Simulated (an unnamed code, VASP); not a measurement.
LiGeH3 in VASP and in the unnamed code

```
Li Ge H
1.0
     5.68027    0.00000    0.00000
     0.00000    5.68027    0.00000
     0.00000    0.00000    4.01655
Li Ge H
2 2 6
Direct
  0.00000 0.50000 0.50000
  0.50000 0.00000 0.50000
  0.50000 0.50000 0.00000
  0.00000 0.00000 0.00000
  0.76826 0.26826 0.00000
  0.73174 0.76826 0.00000
  0.50000 0.50000 0.50000
  0.23174 0.73174 0.00000
  0.26826 0.23174 0.00000
  0.00000 0.00000 0.50000
```

Alike in both runs: task relaxation of cell and atoms; functional PBE; k mesh 4 × 4 × 4; occupations gaussian, width 0.1 eV; no spin polarisation.

|  | VASP | unnamed code |
| --- | --- | --- |
| version | VASP 6.6.1 | unnamed code |
| potentials or method | VASP PAW PBE potentials, release 64 (Li_sv, Ge_d, H) | scalar-relativistic, plane waves, PAW |
| plane-wave cutoff (eV) | 600 | 420 |
| valence electrons in the cell | 40 | 40 |

```tsv
	VASP	unnamed code	unnamed code less VASP
gap on the k mesh at the Fermi level, each at its own relaxed structure (eV)	none	none	-
relaxed volume (Å³/atom)	10.54	10.69	+0.148
relaxed length of the cell vector where the two differ most in proportion (Å)	5.056	5.083	+0.0264
```

A gap of «none» marks a metal or a gap that the smearing closes.

The k mesh is coarse, so the values compare programs but aren't converged. Noted on VASP's run: the cutoff is under 1.25 times that of the potentials, so the pressure is a little rough; the volume moved by over 15 %.

Run times:

- unnamed code: 30 s of wall time on 1 thread of an Arm Neoverse V1, started by `dft run input.yaml --threads 1 --pin off --max-ram 2048MiB --backend cpu --events-out ev --progress --plain --runs-dir out`.

Each time is that of a single run on a shared host, so it is rough. The unnamed code's time covers its whole relaxation, of 7 steps. The unnamed code was a development build. These times show the scale of the cost.
